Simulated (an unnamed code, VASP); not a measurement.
**NiO: VASP beside the unnamed code**

POSCAR

```
NiO
1.0
    0.0000000000      2.0859016414      2.0859016414
    2.0859016414      0.0000000000      2.0859016414
    2.0859016414      2.0859016414      0.0000000000
Ni O
1 1
Direct
    0.0000000000      0.0000000000      0.0000000000
    0.5000000000      0.5000000000      0.5000000000
```

File INCAR.step1:

```
PREC = Accurate
ENCUT = 770
ISMEAR = -1
SIGMA = 0.05
LREAL = F
LASPH = T
NELM = 200
ISPIN = 2
MAGMOM = 1 0
LMAXMIX = 4
LDAU = T
LDAUTYPE = 2
LDAUL = 2 -1
LDAUU = 6 0
LDAUJ = 0 0
NBANDS = 23
GGA = PE
ALGO = Normal
EDIFF = 1E-5
LWAVE = T
LCHARG = F
GGA_COMPAT = F
```

The input INCAR.step2:

```
PREC = Accurate
ENCUT = 770
EDIFF = 1E-6
ISMEAR = -1
SIGMA = 0.05
LREAL = F
LASPH = T
NELM = 200
ALGO = Normal
ISIF = 2
LWAVE = F
LCHARG = T
ISPIN = 2
MAGMOM = 1 0
LORBIT = 11
LMAXMIX = 4
LDAU = T
LDAUTYPE = 2
LDAUL = 2 -1
LDAUU = 6 0
LDAUJ = 0 0
LDAUPRINT = 1
METAGGA = R2SCAN
LMIXTAU = T
LELF = T
LVHAR = T
NBANDS = 23
ISTART = 1
GGA_COMPAT = F
```

Contents of KPOINTS:

```
Automatic mesh
0
Gamma
  11 11 11
```

File input.yaml:

```yaml
crystal:
  lattice:
    - [0.0, 2.0859016414, 2.0859016414]
    - [2.0859016414, 0.0, 2.0859016414]
    - [2.0859016414, 2.0859016414, 0.0]
  atoms:
    - { symbol: Ni, position: [0.0, 0.0, 0.0], spin: 1.0 }
    - { symbol: O, position: [0.5, 0.5, 0.5] }
hamiltonian:
  xc: r2scan
  pseudopotentials: { kind: paw }
  hubbard: { sites: [{ species: Ni, l: d, u_eff: 6.0 }] }
magnetization:
  spin_polarized: true
kpoints:
  mp_grid: { grid: [11, 11, 11] }
  band_path:
    path:
      - [[0.0, 0.0, 0.0], [0.5, 0.0, 0.5], [0.5, 0.25, 0.75], [0.375, 0.375, 0.75], [0.0, 0.0, 0.0], [0.5, 0.5, 0.5], [0.625, 0.25, 0.625], [0.5, 0.25, 0.75], [0.5, 0.5, 0.5], [0.375, 0.375, 0.75]]
      - [[0.625, 0.25, 0.625], [0.5, 0.0, 0.5]]
    npoints: 14
scf:
  occupations: { method: fermi_dirac, width: 0.05 }
  n_extra_bands: 6
output:
  forces: true
  stress: true
  eigenvalues: true
  fatbands: true
```

Alike in both runs: functional r2SCAN; k mesh 11 × 11 × 11; occupations fermi-dirac, width 0.05 eV; collinear spin; Hubbard terms Ni d U = 6.0 eV.

|  | VASP | unnamed code |
| --- | --- | --- |
| version | VASP 6.6.1 | unnamed code |
| potentials or method | VASP PAW PBE potentials, release 64 (Ni_sv_GW, O) | unnamed-code PAW |
| plane-wave cutoff (eV) | 770 | 500 |
| valence electrons in the cell | 24 | 24 |
| task | single point | band structure |

```csv
,VASP,unnamed code,unnamed code less VASP
gap on the k mesh at the Fermi level (eV),3.07,2.96,-0.103
least direct gap on the mesh (eV),4.39,4.26,-0.124
pressure (GPa),5.7,8.1,+2.36
net moment per atom (μB),1.00,1.00,0.000
size of the moment on the site where the two differ most (μB),1.83,1.77,-0.057
```

VASP's potentials were made for PBE, not for r2SCAN. Site moments also hang on the region over which each program counts them. The programs project onto different local orbitals, so the same U acts differently, and such runs can settle in different states.

Noted on the unnamed code's run: the magnetic or orbital state may not be the lowest.

Cost of the runs:

|  | VASP | unnamed code |
| --- | --- | --- |
| wall time | not given | 23 s |
| run on | 1 core | 2 threads |
| processor | Intel Xeon Platinum 8259CL (Skylake/Cascade Lake) | Arm Neoverse V2 |
| launch command | `mpirun -np 1 vasp_std > vasp.out` | `dft run input.yaml --threads 2 --pin off --max-ram 5120MiB --backend cpu --events-out ev --progress --plain --runs-dir out` |

Each run was timed once on a host shared with other jobs, which can slow it. A time includes anything else that the run computed. The unnamed code was a development build. These times show the scale of the cost.
